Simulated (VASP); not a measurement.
# Ba2MnSe2O6 (P1) in VASP: single point with PBE+U

Aim: the single point of Ba2MnSe2O6 with PBE+U.

All numbers are computed with VASP 6.6.1; they aren't measurements. Logs are shortened: lines on timing, memory, paths and dates and some standing lists are left out, and cuts for length are marked.

## 1. The cell of the first run

The typed cell holds 11 atoms: a = 5.503 Å, b = 5.737 Å, c = 7.291 Å, α = 116.85°, β = 113.70°, γ = 61.60°.

## 2. Single point, PBE+U

Contents of INCAR:

```
SYSTEM = Ba2MnSe2O6
  ALGO = Normal
  EDIFF = 1E-7
  ENCUT = 520
  GGA = PE
  ISIF = 2
  ISMEAR = -5
  LASPH = .True.
  LCHARG = .False.
  LDAU = .True.
  LDAUJ = 0 0 0 0
  LDAUL = -1 2 -1 -1
  LDAUPRINT = 1
  LDAUTYPE = 2
  LDAUU = 0 2.98 0 0
  LMAXMIX = 4
  LREAL = .False.
  LWAVE = .False.
  NBANDS = 52
  NELM = 150
  PREC = Accurate
  SIGMA = 0.1
```

Contents of KPOINTS:

```
k-points
0
Gamma
  4 4 3
  0 0 0
```

Contents of POSCAR:

```
Ba2MnSe2O6
1.0
    2.7634400000      4.7577650000     -0.0827630000
   -2.9918150000      4.8896170000     -0.2294440000
    0.2386710000     -3.4155430000      6.4371250000
Ba Mn Se O
2 1 2 6
Direct
    0.1826890000      0.1983980000      0.5642480000
    0.7932240000      0.7820330000      0.4102920000
    0.9915310000      0.0223940000      0.9940820000
    0.6392500000      0.6270260000      0.8767250000
    0.3615440000      0.3590540000      0.0995910000
    0.7578530000      0.3005170000      0.7653890000
    0.7276080000      0.7530860000      0.7651030000
    0.2723390000      0.7695600000      0.7845200000
    0.2891350000      0.6991860000      0.2393630000
    0.7362230000      0.2397030000      0.2250020000
    0.2686520000      0.2174370000      0.2361250000
```

Potentials or basis: VASP PAW PBE potentials, release 64 (Ba_sv, Mn_pv, Se, O).

The run is started by

```bash
> cat potpaw_PBE.64/Ba_sv/POTCAR potpaw_PBE.64/Mn_pv/POTCAR potpaw_PBE.64/Se/POTCAR potpaw_PBE.64/O/POTCAR > POTCAR
> mpirun -np 1 vasp_std > vasp.out
```

OUTCAR:

```text
SYSTEM = Ba2MnSe2O6
   EDIFF = 1E-7
   ENCUT = 520
   GGA = PE
   ISIF = 2
   ISMEAR = -5
   LASPH = .True.
   LREAL = .False.
   NELM = 150
   PREC = Accurate

 ion  position               nearest neighbor table
   1  0.183  0.198  0.564-  11 2.67  10 2.70   9 2.75   6 2.94   7 3.11   8 3.12   6 3.13   7 3.20
                             8 3.26   2 3.35   5 3.40   2 3.42   2 3.47   3 3.62   4 3.69   4 3.71
   2  0.793  0.782  0.410-   9 2.72   7 2.84  10 2.90   6 2.91   8 2.94  11 3.04  11 3.14   9 3.19
                            10 3.30   1 3.35   4 3.40   1 3.42   1 3.47   5 3.59   3 3.69   3 3.95
   3  0.992  0.022  0.994-  11 2.09   8 2.14  10 2.17   7 2.27   6 2.39   1 3.62   2 3.69   2 3.95

   4  0.639  0.627  0.877-   6 1.58   7 1.61   8 1.74   2 3.40   1 3.69   1 3.71
   5  0.362  0.359  0.100-   9 1.67  10 1.81  11 1.86   1 3.40   2 3.59
   6  0.758  0.301  0.765-   4 1.58   3 2.39   2 2.91   1 2.94   1 3.13
   7  0.728  0.753  0.765-   4 1.61   3 2.27   2 2.84   1 3.11   1 3.20
   8  0.272  0.770  0.785-   4 1.74   3 2.14   2 2.94   1 3.12   1 3.26
   9  0.289  0.699  0.239-   5 1.67   2 2.72   1 2.75   2 3.19
  10  0.736  0.240  0.225-   5 1.81   3 2.17   1 2.70   2 2.90   2 3.30
  11  0.269  0.217  0.236-   5 1.86   3 2.09   1 2.67   2 3.04   2 3.14

  LATTYP: Found a triclinic cell.
 ALAT       =     5.5027064380
 B/A-ratio  =     1.5879240376
 C/A-ratio  =     1.0465093162
 COS(alpha) =     0.0027024941
 COS(beta)  =     0.4817220274
 COS(gamma) =     0.6066962442

  Lattice vectors:

 A1 = (   2.7634400000,   4.7577650000,  -0.0827630000)
 A2 = (   0.0102960000,   6.2318390000,   6.1249180000)
 A3 = (   5.7552550000,  -0.1318520000,   0.1466810000)

Analysis of symmetry for initial positions (statically):
=====================================================================
 Subroutine PRICEL returns:
 Original cell was already a primitive cell.

 Routine SETGRP: Setting up the symmetry group for a
 triclinic supercell.

 Subroutine GETGRP returns: Found  1 space group operations
 (whereof  1 operations were pure point group operations)
 out of a pool of  2 trial point group operations.

The static configuration has the point symmetry C_1 .
[... 200 lines left out ...]
  o =  0.0895  v = -0.2840  0.7088  0.0402  0.4368 -0.4739  0.0000  0.0000  0.0000  0.0000  0.0000      0.0000  0.0000  0.0000  0.0000  0.0000  0.0000  0.0000  0.0000  0.0000  0.0000
  o =  0.0895  v =  0.0000  0.0000  0.0000  0.0000  0.0000 -0.2840  0.7088  0.0402  0.4368 -0.4739      0.0000  0.0000  0.0000  0.0000  0.0000  0.0000  0.0000  0.0000  0.0000  0.0000
  o =  0.8110  v =  0.0000  0.0000  0.0000  0.0000  0.0000 -0.0931 -0.1067  0.9856 -0.0570 -0.0728      0.0000  0.0000  0.0000  0.0000  0.0000  0.0000  0.0000  0.0000  0.0000  0.0000
  o =  0.8110  v = -0.0931 -0.1067  0.9856 -0.0570 -0.0728  0.0000  0.0000  0.0000  0.0000  0.0000      0.0000  0.0000  0.0000  0.0000  0.0000  0.0000  0.0000  0.0000  0.0000  0.0000
  o =  0.8404  v =  0.0000  0.0000  0.0000  0.0000  0.0000  0.4671  0.4096  0.1593  0.3597  0.6777      0.0000  0.0000  0.0000  0.0000  0.0000  0.0000  0.0000  0.0000  0.0000  0.0000
  o =  0.8404  v =  0.4671  0.4096  0.1593  0.3597  0.6777  0.0000  0.0000  0.0000  0.0000  0.0000      0.0000  0.0000  0.0000  0.0000  0.0000  0.0000  0.0000  0.0000  0.0000  0.0000
  o =  0.8670  v =  0.0000  0.0000  0.0000  0.0000  0.0000  0.6461 -0.3556  0.0140  0.4710 -0.4838      0.0000  0.0000  0.0000  0.0000  0.0000  0.0000  0.0000  0.0000  0.0000  0.0000
  o =  0.8670  v =  0.6461 -0.3556  0.0140  0.4710 -0.4838  0.0000  0.0000  0.0000  0.0000  0.0000      0.0000  0.0000  0.0000  0.0000  0.0000  0.0000  0.0000  0.0000  0.0000  0.0000

 number of electron      80.9999993 magnetization

 Free energy of the ion-electron system (eV)
  ---------------------------------------------------
  ext. energy  EPLUGINS =         0.00000000
  ---------------------------------------------------
  free energy    TOTEN  =       -58.25188981 eV

  energy without entropy =      -58.25188981  energy(sigma->0) =      -58.25188981

 E-fermi :   6.1184     XC(G=0): -10.0997

 val. band max:        6.1135551633   @ k =   0.5000  -0.0000   0.0000
 cond. band min:       6.0965914130   @ k =   0.2500   0.5000  -0.0000
 fundamental gap:     -0.0169637503
 Fermi energy:         6.1184285851

 k-point     1 :       0.0000    0.0000    0.0000
  band No.  band energies     occupation
      1     -40.8657      2.00000
      2     -40.6257      2.00000
      3     -40.6117      2.00000
      4     -23.8420      2.00000
      5     -23.4029      2.00000
      6     -18.8328      2.00000
[... 1309 lines left out ...]
     51       9.1608      0.00000
     52       9.4813      0.00000

 [... further k-points ...]

------------------------ aborting loop because EDIFF is reached ----------------------------------------

  FORCE on cell =-STRESS in cart. coord.  units (eV):
  Direction    XX          YY          ZZ          XY          YZ          ZX
  --------------------------------------------------------------------------------------
  -------------------------------------------------------------------------------------
  Total       11.4574482     12.9027367      2.6579647     -2.7679374      1.4698181     -4.6977529
  in kB      104.6377806    117.8372104     24.2744743    -25.2788250     13.4234522    -42.9033084
  external PRESSURE =      82.2498218 kB  Pullay stress =       0.0000000 kB

 VOLUME and BASIS-vectors are now :
 -----------------------------------------------------------------------------
  energy-cutoff  :      520.00
  volume of cell :      175.43
      direct lattice vectors                 reciprocal lattice vectors
     2.763440000  4.757765000 -0.082763000     0.174947095  0.109466202  0.051596283
    -2.991815000  4.889617000 -0.229444000    -0.172964836  0.101511211  0.060274982
     0.238671000 -3.415543000  6.437125000    -0.003915816  0.005025674  0.158160669

 POSITION                                       TOTAL-FORCE (eV/Angst)
 -----------------------------------------------------------------------------------
      0.04595     -0.08793      3.57149        -0.009079     -0.062841      0.892292
     -0.04975      6.19645      2.39602         0.284205      0.413303     -0.957427
      2.91030      1.43164      6.31183        -0.065883     -0.370095      0.236424
      0.09983      3.11283      5.44681        -4.216775     -0.408413      6.671577
     -0.05135      3.13562      0.52877         1.116505     -1.445240     -1.552584
      1.37787      2.46088      4.79523         5.313832     -3.332298     -3.990036
     -0.05979      4.53085      4.69205        -0.151564      4.636784     -2.950329
     -1.36255      2.37902      4.85094        -0.845427     -1.097561     -1.404217
     -1.23570      3.97683      1.35646        -2.472355      1.484447      1.661039
      1.37106      3.90633      1.33244         0.750606      0.189961      0.755940
      0.14823      1.53487      1.44784         0.295935     -0.008046      0.637320
 -----------------------------------------------------------------------------------
    total drift:                               -0.000061     -0.000018     -0.001024

  FREE ENERGIE OF THE ION-ELECTRON SYSTEM (eV)
  ---------------------------------------------------
  free  energy   TOTEN  =       -58.2518898110 eV

  energy  without entropy=      -58.2518898110  energy(sigma->0) =      -58.25188981
```

stdout:

```text
POSCAR found type information on POSCAR BaMnSeO
 POSCAR found :  4 types and      11 ions
 scaLAPACK will be used
 LDA part: xc-table for (Slater+PW92), standard interpolation
 POSCAR, INCAR and KPOINTS ok, starting setup
 FFT: planning ... GRIDC
 FFT: planning ... GRID_SOFT
 FFT: planning ... GRID
 WAVECAR not read
 entering main loop
 -----------------------------------------------------------------------------
|                                                                             |
|           W    W    AA    RRRRR   N    N  II  N    N   GGGG   !!!           |
|           W    W   A  A   R    R  NN   N  II  NN   N  G    G  !!!           |
|           W    W  A    A  R    R  N N  N  II  N N  N  G       !!!           |
|           W WW W  AAAAAA  RRRRR   N  N N  II  N  N N  G  GGG   !            |
|           WW  WW  A    A  R   R   N   NN  II  N   NN  G    G                |
|           W    W  A    A  R    R  N    N  II  N    N   GGGG   !!!           |
|                                                                             |
|     Tetrahedron method does not include variations of the Fermi             |
|     occupations, so forces and stress will be inaccurate. We suggest        |
|     using a different smearing scheme ISMEAR = 1 or 2 for metals in         |
|     relaxations.                                                            |
|                                                                             |
 -----------------------------------------------------------------------------
```

It took 11 min on 1 thread of AMD EPYC 7R13 (Zen 3), shared host; peak memory 0.43 GiB.

Results:

| Item | Value |
| --- | --- |
| Free energy | -58.2519 eV |
| Pressure | 8.2 GPa |
| Largest force | 7.903 eV/Å |

Forces on the atoms (eV/Å):
```
Ba  -0.009 -0.063  0.892
Ba   0.284  0.413 -0.957
Mn  -0.066 -0.370  0.236
Se  -4.217 -0.408  6.672
Se   1.117 -1.445 -1.553
O    5.314 -3.332 -3.990
O   -0.152  4.637 -2.950
O   -0.845 -1.098 -1.404
O   -2.472  1.484  1.661
O    0.751  0.190  0.756
O    0.296 -0.008  0.637
```

Stress tensor (GPa, compression positive):
```
10.46 -2.53 -4.29
-2.53 11.78  1.34
-4.29  1.34  2.43
```

Levels at points of the mesh, in eV from the Fermi level:
| k point | band 36 | band 37 | band 38 | band 39 | band 40 | band 41 | band 42 | band 43 | band 44 | band 45 |
| --- | --- | --- | --- | --- | --- | --- | --- | --- | --- | --- |
| (0.00, 0.00, 0.00) | -4.39 | -3.94 | -0.95 | -0.60 | -0.39 | -0.06 | 0.45 | 0.59 | 1.02 | 1.26 |
| (0.50, 0.00, 0.00) | -4.53 | -4.33 | -0.66 | -0.53 | -0.29 | 0.00 | 0.49 | 0.68 | 1.33 | 1.68 |
| (0.00, 0.50, 0.00) | -4.43 | -4.10 | -0.69 | -0.53 | -0.44 | 0.05 | 0.33 | 1.01 | 1.38 | 1.63 |
| (0.50, 0.50, 0.00) | -4.47 | -4.21 | -0.69 | -0.57 | -0.26 | 0.18 | 0.59 | 1.05 | 1.21 | 1.34 |

Eigenvalues of the final occupation matrices:
| site | spin | trace | eigenvalues |
| --- | --- | --- | --- |
| site 3 d | 1 | 2.65 | 0.05 0.09 0.81 0.84 0.87 |
| site 3 d | 2 | 2.65 | 0.05 0.09 0.81 0.84 0.87 |

Caveat: spin-orbit coupling is left out, which moves the levels of the heavy elements; an odd number of electrons without spin polarisation forces a metal; a magnetic or distorted state may lie lower; the run has no spin polarisation; U without spin polarisation on a metal has little footing; tetrahedron occupations give inexact forces and stress in metals. Spin polarisation is off, so any magnetic state and its effect on volume and gap are missing.
